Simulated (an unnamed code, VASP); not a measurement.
K: VASP beside the unnamed code

```
K
1.0
     4.77075    0.00000    0.00000
     0.00000    4.77075    0.00000
     0.00000    0.00000    3.14345
K
1
Direct
  0.00000 0.00000 0.00000
```

Alike in both runs: task single point; functional r2SCAN; k mesh 12 × 12 × 12; occupations gaussian, width 0.15 eV; no spin polarisation.

|  | VASP | unnamed code |
| --- | --- | --- |
| version | VASP 6.6.1 | unnamed code |
| potentials or method | VASP PAW PBE potentials, release 64 (K_sv) | scalar-relativistic, plane waves, PAW |
| plane-wave cutoff (eV) | 520 | 500 |
| valence electrons in the cell | 9 | 9 |

```csv
,VASP,unnamed code,unnamed code less VASP
gap on the k mesh at the Fermi level (eV),none,none,-
pressure (GPa),0.9,0.9,+0.01
"traceless stress, the component that is largest in VASP (GPa)",3.96,3.95,-0.015
```

VASP's potentials were made for PBE, not for r2SCAN. A gap of «none» marks a metal or a gap that the smearing closes.

Cost of the runs:

|  | VASP | unnamed code |
| --- | --- | --- |
| wall time | not given | 4.9 s |
| run on | 1 core | 1 thread |
| processor | AMD EPYC 9R45 (Zen 5) | AMD EPYC 9R45 (Zen 5) |
| launch command | `mpirun -np 1 vasp_std > vasp.out` | `dft run input.yaml --threads 1 --pin off --max-ram 2048MiB --backend cpu --events-out ev --progress --plain --runs-dir out` |

Each run was timed once on a shared host, so it is rough. A time includes anything else that the run computed. The unnamed code was a development build.
